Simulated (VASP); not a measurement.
# HfMo (Cmmm) in VASP: single point with PBE

Aim: the single point of HfMo with PBE.

Everything below comes from runs of VASP 6.6.1. Logs are shortened: lines on timing, memory, paths and dates and some standing lists are left out, and cuts for length are marked.

## 1. The cell of the first run

Symmetry: Cmmm, No. 65, orthorhombic system. The conventional cell has a = 3.342 Å, b = 4.945 Å, c = 4.447 Å, α = 90.00°, β = 90.00°, γ = 90.00°. Hf (site symmetry mmm) has 8 Mo at 2.78 to 3.33 Å and 6 Hf at 2.98 to 3.34 Å within 3.7 Å. Mo (site symmetry mmm) has 8 Hf at 2.78 to 3.33 Å and 6 Mo at 2.98 to 3.34 Å within 3.7 Å.

## 2. Single point, PBE, collinear spin

Input file INCAR:

```
SYSTEM = HfMo
ALGO     = Normal         ! electronic algorithm
EDIFF    = 1E-7           ! SCF threshold, eV
ENCUT    = 520            ! plane-wave cutoff, eV
GGA      = PE             ! functional
ISIF     = 2              ! what is computed and relaxed
ISMEAR   = -1             ! smearing method
ISPIN    = 2              ! spin polarisation
LASPH    = .TRUE.         ! aspherical terms in the spheres
LCHARG   = .TRUE.         ! write CHGCAR
LELF     = .TRUE.         ! ELF
LMAXMIX  = 4              ! l up to which the mixer works
LORBIT   = 11             ! projections on sites
LREAL    = .FALSE.        ! projectors in reciprocal space
LVHAR    = .TRUE.       
LWAVE    = .FALSE.        ! write WAVECAR
MAGMOM   = 0.9 0.9        ! initial moments
NBANDS   = 23             ! bands
NELM     = 150            ! most SCF steps
NUPDOWN  = 1.8            ! fixed moment
PREC     = Accurate       ! precision mode
SIGMA    = 0.05           ! smearing width, eV
```

Input file KPOINTS:

```
k-points
0
G
  10 10 7
  0 0 0
```

Input file POSCAR:

```
HfMo
1.0
    1.6712035000     -2.4724670000      0.0000000000
    1.6712035000      2.4724670000      0.0000000000
    0.0000000000      0.0000000000      4.4470110000
Hf Mo
1 1
Direct
    0.0000000000      0.0000000000      0.0000000000
    0.5000000000      0.5000000000      0.5000000000
```

Potentials or basis: VASP PAW PBE potentials, release 64 (Hf_pv, Mo_sv).

On the command line:

```console
$ cat potpaw_PBE.64/Hf_pv/POTCAR potpaw_PBE.64/Mo_sv/POTCAR > POTCAR
$ mpirun -np 1 vasp_std > vasp.out
```

OUTCAR:

```text
SYSTEM = HfMo
   EDIFF = 1E-7
   ENCUT = 520
   GGA = PE
   ISIF = 2
   ISMEAR = -1
   ISPIN = 2
   LASPH = .TRUE.
   LORBIT = 11
   LREAL = .FALSE.
   NELM = 150
   NUPDOWN = 1.8
   PREC = Accurate

 ion  position               nearest neighbor table
   1  0.000  0.000  0.000-   2 2.78   2 2.78   2 2.78   2 2.78   2 3.33   2 3.33   2 3.33   2 3.33

   2  0.500  0.500  0.500-   1 2.78   1 2.78   1 2.78   1 2.78   1 3.33   1 3.33   1 3.33   1 3.33

  LATTYP: Found a base centered orthorhombic cell.
 ALAT       =     3.3424070000
 B/A-ratio  =     1.4794529810
 C/A-ratio  =     1.3304815960

  Lattice vectors:

 A1 = (   1.6712035000,  -2.4724670000,   0.0000000000)
 A2 = (   1.6712035000,   2.4724670000,   0.0000000000)
 A3 = (   0.0000000000,   0.0000000000,   4.4470110000)

Analysis of symmetry for initial positions (statically):
=====================================================================
 Subroutine PRICEL returns:
 Original cell was already a primitive cell.

 Routine SETGRP: Setting up the symmetry group for a
 base centered orthorhombic supercell.

 Subroutine GETGRP returns: Found  8 space group operations
 (whereof  8 operations were pure point group operations)
 out of a pool of  8 trial point group operations.

The static configuration has the point symmetry D_2h.

Analysis of symmetry for dynamics (positions and initial velocities):
=====================================================================
 Subroutine PRICEL returns:
 Original cell was already a primitive cell.

 Routine SETGRP: Setting up the symmetry group for a
 base centered orthorhombic supercell.

 Subroutine GETGRP returns: Found  8 space group operations
 (whereof  8 operations were pure point group operations)
 out of a pool of  8 trial point group operations.

The dynamic configuration has the point symmetry D_2h.

Analysis of structural, dynamic, and magnetic symmetry:
=====================================================================
 Subroutine PRICEL returns:
 Original cell was already a primitive cell.

 Routine SETGRP: Setting up the symmetry group for a
 base centered orthorhombic supercell.

 Subroutine GETGRP returns: Found  8 space group operations
 (whereof  8 operations were pure point group operations)
 out of a pool of  8 trial point group operations.

The overall configuration has the point symmetry D_2h.

 Subroutine INISYM returns: Found  8 space group operations
 (whereof  8 operations are pure point group operations),
 and found     1 'primitive' translations

----------------------------------------------------------------------------------------

                                     Primitive cell

  volume of cell :      36.7501

  direct lattice vectors                    reciprocal lattice vectors
     1.671203500 -2.472467000  0.000000000     0.299185587 -0.202227168  0.000000000
     1.671203500  2.472467000  0.000000000     0.299185587  0.202227168  0.000000000
     0.000000000  0.000000000  4.447011000     0.000000000  0.000000000  0.224870143

  length of vectors
     2.984294591  2.984294591  4.447011000     0.361120261  0.361120261  0.224870143

  position of ions in fractional coordinates (direct lattice)
     0.000000000  0.000000000  0.000000000
     0.500000000  0.500000000  0.500000000

  ion indices of the primitive-cell ions
   primitive index   ion index
                 1           1
                 2           2

----------------------------------------------------------------------------------------

 KPOINTS: k-points

Automatic generation of k-mesh.
 Grid dimensions read from file:
 generate k-points for:   10   10    7

 Generating k-lattice:

  Cartesian coordinates                     Fractional coordinates (reciprocal lattice)
     0.029918559 -0.020222717  0.000000000     0.100000000  0.000000000  0.000000000
     0.029918559  0.020222717  0.000000000     0.000000000  0.100000000  0.000000000
     0.000000000  0.000000000  0.032124306     0.000000000  0.000000000  0.142857143

  Length of vectors
     0.036112026  0.036112026  0.032124306

  Shift w.r.t. Gamma in fractional coordinates (k-lattice)
     0.000000000  0.000000000  0.000000000

 Subroutine IBZKPT returns following result:
 ===========================================

 Found    124 irreducible k-points:

 Following reciprocal coordinates:
            Coordinates               Weight
  0.000000  0.000000  0.000000      1.000000
  0.100000  0.000000  0.000000      4.000000
  0.200000  0.000000  0.000000      4.000000
  0.300000  0.000000  0.000000      4.000000
  0.400000 -0.000000  0.000000      4.000000
  0.500000  0.000000  0.000000      2.000000
[... 16 lines left out ...]
  0.300000  0.300000  0.000000      2.000000
  0.400000  0.300000  0.000000      4.000000
 [... further k-points ...]
   k-points           NKPTS =    124   k-points in BZ     NKDIM =    124   number of bands    NBANDS=     23
   number of dos      NEDOS =    301   number of ions     NIONS =      2
   total plane-waves  NPLWV =  20736
   dimension x,y,z NGX =    24 NGY =   24 NGZ =   36
   dimension x,y,z NGXF=    48 NGYF=   48 NGZF=   72
   ions per type =               1   1
   NGX,Y,Z   is equivalent  to a cutoff of  13.37, 13.37, 13.46 a.u.
   NGXF,Y,Z  is equivalent  to a cutoff of  26.74, 26.74, 26.92 a.u.
 SYSTEM =  HfMo
   PREC   = accura    normal or accurate (medium, high low for compatibility)
   ISTART =      0    job   : 0-new  1-cont  2-samecut
   ICHARG =      2    charge: 1-file 2-atom 10-const
   ISPIN  =      2    spin polarized calculation?
   LNONCOLLINEAR =      F non collinear calculations
   LSORBIT =      F    spin-orbit coupling
   LASPH  =      T    aspherical Exc in radial PAW
   ENCUT  =  520.0 eV  38.22 Ry    6.18 a.u.   5.55  5.55  8.27*2*pi/ulx,y,z
   NELM   =    150;   NELMIN=  2; NELMDL= -5     # of ELM steps
   EDIFF  = 0.1E-06   stopping-criterion for ELM
   LREAL  =      F    real-space projection
   EDIFFG = 0.1E-05   stopping-criterion for IOM
   NSW    =      0    number of steps for IOM
   IBRION =     -1    ionic relax: 0-MD 1-quasi-New 2-CG
   NFREE  =      0    steps in history (QN), initial steepest desc. (CG)
   ISIF   =      2    stress and relaxation
   ISYM   =      2    0-nonsym 1-usesym 2-fastsym
   POTIM  = 0.5000    time-step for ionic-motion
   TEBEG  =    0.0;   TEEND  =   0.0 temperature during run
   PSTRESS=    0.0 pullay stress
   NELECT =      24.0000    total number of electrons
   NUPDOWN=       1.8000    fix difference up-down
   EMIN   =  10.00;   EMAX   =-10.00  energy-range for DOS
   EFERMI =   0.00;   METHOD = LEGACY
   ISMEAR =    -1;   SIGMA  =   0.05  broadening in eV -4-tet -1-fermi 0-gaus
   EFERMI_NEDOS =   21; number of points for ismear=-14 and -15
   IALGO  =     38    algorithm
   IMIX   =      4    mixing-type and parameters
     AMIX     =   0.40;   BMIX     =  1.00
     AMIX_MAG =   1.60;   BMIX_MAG =  1.00
  volume/ion in A,a.u.               =      18.38       124.00
  Fermi-wavevector in a.u.,A,eV,Ry     =   1.420341  2.684055 27.447958  2.017368
  Thomas-Fermi vector in A             =   2.541266
   LORBIT       =     11    0 simple, 1 ext, 2 COOP (PROOUT), +10 PAW based schemes
   GGA     = PE    functional components
   LHFCALC =     F    Hartree Fock is set to
   AEXX    =    0.0000 exact exchange contribution
   IVDW    =     0    specifies the selected vdW correction
   LEPSILON=     F    determine dielectric tensor
   LRPA    =     F    only Hartree local field effects (RPA)
 spin polarized calculation
  energy-cutoff  :      520.00
  volume of cell :       36.75
 maximum number of plane-waves:      1015
 NGX is ok and might be reduce to    24

 number of electron      23.9999998 magnetization       1.8000000

 Free energy of the ion-electron system (eV)
  ---------------------------------------------------
  ext. energy  EPLUGINS =         0.00000000
  ---------------------------------------------------
  free energy    TOTEN  =       -20.21211208 eV

  energy without entropy =      -20.19545745  energy(sigma->0) =      -20.20378477

 E-fermi :   7.4386     XC(G=0): -12.3213

 val. band max:        8.6440429217   @ k =   0.4000   0.4000   0.2857
 cond. band min:       7.4499076791   @ k =   0.2000   0.1000   0.4286
 fundamental gap:     -1.1941352426
 Fermi energy:         8.6443439401

 spin component 1

 k-point     1 :       0.0000    0.0000    0.0000
  band No.  band energies     occupation
      1     -52.7942      1.00000
      2     -27.0283      1.00000
      3     -26.7407      1.00000
      4     -26.5840      1.00000
      5     -22.0137      1.00000
      6     -21.7325      1.00000
[... 15 lines left out ...]
     22      21.3239      0.00000
     23      21.5458      0.00000
[... 575 lines left out ...]
      1     -52.7277      1.00000
      2     -27.0488      1.00000
      3     -26.9411      1.00000
      4     -26.8872      1.00000
      5     -22.4118      1.00000
      6     -22.1641      1.00000
[... 15 lines left out ...]
     22      21.0145      0.00000
     23      21.5110      0.00000

 [... further k-points ...]

 spin component 2

 k-point     1 :       0.0000    0.0000    0.0000
  band No.  band energies     occupation
      1     -52.2996      1.00000
      2     -26.4636      1.00000
      3     -26.2064      1.00000
      4     -26.0643      1.00000
      5     -21.7817      1.00000
      6     -21.4961      1.00000
[... 15 lines left out ...]
     22      21.7619      0.00000
     23      21.9666      0.00000
[... 575 lines left out ...]
      1     -52.2335      1.00000
      2     -26.5218      1.00000
      3     -26.4109      1.00000
      4     -26.3205      1.00000
      5     -22.1407      1.00000
      6     -21.9100      1.00000
[... 15 lines left out ...]
     22      21.5688      0.00000
     23      21.7319      0.00000

 [... further k-points ...]

------------------------ aborting loop because EDIFF is reached ----------------------------------------

  FORCE on cell =-STRESS in cart. coord.  units (eV):
  Direction    XX          YY          ZZ          XY          YZ          ZX
  --------------------------------------------------------------------------------------
  -------------------------------------------------------------------------------------
  Total        0.9770802     -0.0346408      1.7590856     -0.0000000      0.0000000      0.0000000
  in kB       42.5973668     -1.5102215     76.6901376     -0.0000000      0.0000000      0.0000000
  external PRESSURE =      39.2590943 kB  Pullay stress =       0.0000000 kB

 VOLUME and BASIS-vectors are now :
 -----------------------------------------------------------------------------
  energy-cutoff  :      520.00
  volume of cell :       36.75
      direct lattice vectors                 reciprocal lattice vectors
     1.671203500 -2.472467000  0.000000000     0.299185587 -0.202227168  0.000000000
     1.671203500  2.472467000  0.000000000     0.299185587  0.202227168  0.000000000
     0.000000000  0.000000000  4.447011000     0.000000000  0.000000000  0.224870143

 POSITION                                       TOTAL-FORCE (eV/Angst)
 -----------------------------------------------------------------------------------
      0.00000      0.00000      0.00000        -0.000000      0.000000      0.000000
      1.67120      0.00000      2.22351         0.000000      0.000000      0.000000
 -----------------------------------------------------------------------------------
    total drift:                                0.000000      0.000000     -0.000000

  FREE ENERGIE OF THE ION-ELECTRON SYSTEM (eV)
  ---------------------------------------------------
  free  energy   TOTEN  =       -20.2121120796 eV

  energy  without entropy=      -20.1954574530  energy(sigma->0) =      -20.20378477

 total charge

# of ion       s       p       d       tot
------------------------------------------
    1        0.406   6.472   1.734   8.612
    2        2.349   6.134   3.930  12.413
--------------------------------------------------
tot          2.756  12.606   5.663  21.025

 magnetization (x)

# of ion       s       p       d       tot
------------------------------------------
    1        0.013   0.163   0.396   0.572
    2        0.019   0.062   0.736   0.817
--------------------------------------------------
tot          0.032   0.225   1.132   1.389
```

Wall time 75 s (1 thread of Intel Xeon 6975P-C (Granite Rapids), shared host); peak memory 0.28 GiB.

What came out:

```
Free energy                                           : -20.2121 eV
Pressure                                              : 3.9 GPa
Net moment                                            : 1.80 μB per cell
Site moments                                          : Hf +0.57; Mo +0.82 μB
Valence electrons inside the program's atomic spheres : Hf 8.61; Mo 12.41
```

Caveat: the stress differs along the axes, from -0 to 8 GPa; spin-orbit coupling is left out, which moves the levels of the heavy elements; the total moment is fixed, so each spin has its own Fermi level and the state may be an excited one.
